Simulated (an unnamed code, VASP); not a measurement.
## One calculation of Cl, two programs

```
CELL_PARAMETERS angstrom
-1.73160 1.73160 1.73160
1.73160 -1.73160 1.73160
1.73160 1.73160 -1.73160
ATOMIC_POSITIONS crystal
Cl 0.00000 0.00000 0.00000
```

Alike in both runs: functional r2SCAN; k mesh 22 × 22 × 22; occupations gaussian, width 0.1 eV; no spin polarisation.

The unnamed code relaxed the structure, and its values are those at the end. VASP's run is a single point on that final structure, the one shown.

|  | VASP | unnamed code |
| --- | --- | --- |
| version | VASP 6.6.1 | unnamed code |
| potentials or method | VASP PAW PBE potentials, release 64 (Cl) | scalar-relativistic, plane waves, PAW |
| plane-wave cutoff (eV) | 520 | 500 |
| valence electrons in the cell | 7 | 7 |

The unnamed code gave:

```
gap on the k mesh at the Fermi level (eV) : none
pressure (GPa)                            : 0.0
```

**Question.** Which values does VASP return?

**Answer.** gap on the k mesh at the Fermi level (eV): none; pressure (GPa): -0.2.

VASP's potentials were made for PBE, not for r2SCAN. A gap of «none» marks a metal or a gap that the smearing closes. The functional is the same, so the differences come from potentials, cutoffs and numerics.
